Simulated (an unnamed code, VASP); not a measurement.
## One calculation of GaN, two programs

File INCAR:

```
SYSTEM = GaN
  PREC = Accurate
  ENCUT = 520
  EDIFF = 1E-6
  ISMEAR = 0
  SIGMA = 0.05
  LREAL = .FALSE.
  LASPH = .TRUE.
  NELM = 120
  ALGO = Normal
  ISIF = 2
  LWAVE = .FALSE.
  LCHARG = .FALSE.
  LDIPOL = .TRUE.
  IDIPOL = 3
  DIPOL = 0.5 0.5 0.374
  GGA = PE
  IVDW = 12
  NBANDS = 26
  GGA_COMPAT = .FALSE.
  NELMDL = -8
```

KPOINTS

```
Automatic mesh
0
G
  9 9 1
  0 0 0
```

File POSCAR:

```
GaN
1.0
    3.2065728721      0.0000000000      0.0000000000
   -1.6032864360      2.7769735663      0.0000000000
    0.0000000000      0.0000000000     17.5000000000
Ga N
2 2
Direct
    0.3333333333      0.6666666667      0.2571428571
    0.6666666667      1.3333333333      0.4914285714
    0.6666666667      0.3333333333      0.2571428571
    1.0000000000      1.0000000000      0.4914285714
```

Input for the unnamed code:

```yaml
crystal:
  lattice:
    - [3.2065728721, 0.0, 0.0]
    - [-1.603286436, 2.7769735663, 0.0]
    - [0.0, 0.0, 17.5]
  atoms:
    - { symbol: Ga, position: [0.3333333333, 0.6666666667, 0.2571428571] }
    - { symbol: "N", position: [0.6666666667, 0.3333333333, 0.2571428571] }
    - { symbol: Ga, position: [0.6666666667, 1.3333333333, 0.4914285714] }
    - { symbol: "N", position: [1.0, 1.0, 0.4914285714] }
basis:
  ecutwfc: 420
kpoints:
  mp_grid: { grid: [9, 9, 1] }
hamiltonian:
  xc: pbe
  pseudopotentials: { kind: paw, paw: { folder: soft_1 } }
  dispersion: d3bj
scf:
  occupations: { method: gaussian, width: 0.05 }
output:
  forces: true
  eigenvalues: true
efield:
  axis: 3
  dipole_correction: true
  ramp_width: 0.04
```

Alike in both runs: task single point; functional PBE; dispersion D3(BJ); k mesh 9 × 9 × 1; occupations gaussian, width 0.05 eV; no spin polarisation.

```csv
,VASP,unnamed code
version,VASP 6.6.1,unnamed code
potentials or method,"VASP PAW PBE potentials, release 64 (Ga_d, N)","scalar-relativistic, plane waves, PAW"
plane-wave cutoff (eV),520,420
valence electrons in the cell,36,36
```

VASP gave:

- gap on the k mesh at the Fermi level (eV): 1.86
- least direct gap on the mesh (eV): 2.15
- rms of the force components (eV/Å): 0.037

What did the unnamed code give for the same quantities?

gap on the k mesh at the Fermi level (eV): 1.86; least direct gap on the mesh (eV): 2.14; rms of the force components (eV/Å): 0.037.

Cost of the runs:

- unnamed code: 5.6 s of wall time on 1 thread of an Arm Neoverse V1, started by `dft run input.yaml --threads 1 --pin off --max-ram 3072MiB --backend cpu --events-out ev --progress --plain --runs-dir out`.

Each run was timed once on a shared host, so it is rough. A time includes anything else that the run computed. The unnamed code was a development build. These times show the scale of the cost.
